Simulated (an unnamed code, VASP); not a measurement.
Yb2PdO4: VASP beside the unnamed code

```
CELL_PARAMETERS angstrom
0.00000 3.83843 0.00000
3.83843 0.00000 0.00000
1.91921 1.91921 -5.97299
ATOMIC_POSITIONS crystal
Yb 0.35100 0.35100 0.29800
Yb 0.64900 0.64900 0.70200
Pd 0.00000 0.00000 0.00000
O 0.50000 0.00000 0.00000
O 0.00000 0.50000 0.00000
O 0.75000 0.25000 0.50000
O 0.25000 0.75000 0.50000
```

Alike in both runs: task single point; functional r2SCAN; k mesh 5 × 5 × 5; collinear spin.

```csv
,VASP,unnamed code
version,VASP 6.6.1,unnamed code
potentials or method,"VASP PAW PBE potentials, release 64 (Yb, Pd, O)",PAW plane waves
plane-wave cutoff (eV),520,500
occupations,"methfessel-paxton of order 1, width 0.0391 eV","cold, width 0.0391 eV"
valence electrons in the cell,82,90
```

|  | VASP | unnamed code | unnamed code less VASP |
| --- | --- | --- | --- |
| gap on the k mesh at the Fermi level (eV) | none | none | - |
| pressure (GPa) | 1.7 | 1.0 | -0.69 |
| traceless stress, the component that is largest in VASP (GPa) | -10.78 | -10.50 | +0.278 |
| rms of the force components (eV/Å) | 0.440 | 0.459 | +0.0193 |
| net moment per atom (μB) | 0.30 | 0.30 | 0.000 |
| size of the moment on the site where the two differ most (μB) | 0.82 | 0.86 | +0.037 |

VASP's potentials were made for PBE, not for r2SCAN. Site moments also hang on the region over which each program counts them. Atom by atom the forces differ by 0.019 eV/Å (rms over components). A gap of «none» marks a metal or a gap that the smearing closes. VASP's potentials hold 82 valence electrons a cell and the unnamed code's 90, so a difference there can come from the potentials and not from the codes. The unnamed code's warnings: given moment on shells, stability check not made, structure snapped to symmetry.

Neither program's run includes spin-orbit coupling.

Run times:

|  | VASP | unnamed code |
| --- | --- | --- |
| wall time | not given | 101 s |
| run on | 1 core | 1 thread |
| processor | Intel Xeon 6975P-C (Granite Rapids) | Arm Neoverse V2 |
| launch command | `mpirun -np 1 vasp_std > vasp.out` | `dft run input.yaml --threads 1 --pin off --max-ram 2560MiB --backend cpu --events-out ev --progress --plain --runs-dir out` |

Each run was timed once on a host shared with other jobs, which can slow it. A time includes anything else that the run computed. The unnamed code was a development build.
